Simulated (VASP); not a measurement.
SnSO: single point with LDA

The system is SnSO, a slab with vacuum.

```
Sn O S
1.0
     3.42727    0.00000    0.00000
    -1.71363    2.96810    0.00000
     0.00000    0.00000   29.11079
Sn O S
1 1 1
Direct
  0.00000 0.00000 0.31604
  0.33333 0.66667 0.34767
  0.66667 0.33333 0.26378
```

| Property | Result |
| --- | --- |
| Program | VASP 6.6.1 |
| Task | single point |
| Functional | LDA |
| Potentials or basis | VASP PAW LDA potentials, release 64 (Sn_d, O, S) |
| Cutoff | 520 eV |
| k mesh | 12 × 12 × 1 |
| Occupations | gaussian, width 0.01 eV |
| Spin | no spin polarisation |
| Dipole correction | yes |
| Further INCAR settings | ALGO = Normal; EDIFF = 1e-07; NBANDS = 20 |

* Largest force: 0.162 eV/Å
* Band gap on the k mesh: 0.75 eV

Forces in eV/Å, atoms in the order of the input:
```
Sn   0.000  0.000 -0.044
O    0.000  0.000 -0.118
S    0.000  0.000  0.162
```

Levels at points of the mesh, in eV from the valence-band top:
```tsv
k point	band 11	band 12	band 13	band 14	band 15	band 16
(0.00, 0.00, 0.00)	-1.81	0.00	0.00	0.75	4.55	6.04
(0.50, 0.00, 0.00)	-2.60	-1.27	-0.73	1.74	4.77	6.61
```

Run time: 3.3 min on 1 thread of Intel(R) Xeon(R) Platinum 8259CL CPU @ 2.50GHz (Skylake/Cascade Lake), on a shared host, peak memory 0.4 GiB.

Caveat: semilocal functionals underestimate gaps, and a narrow one can read as zero; spin-orbit coupling is left out, which moves the levels of the heavy elements.
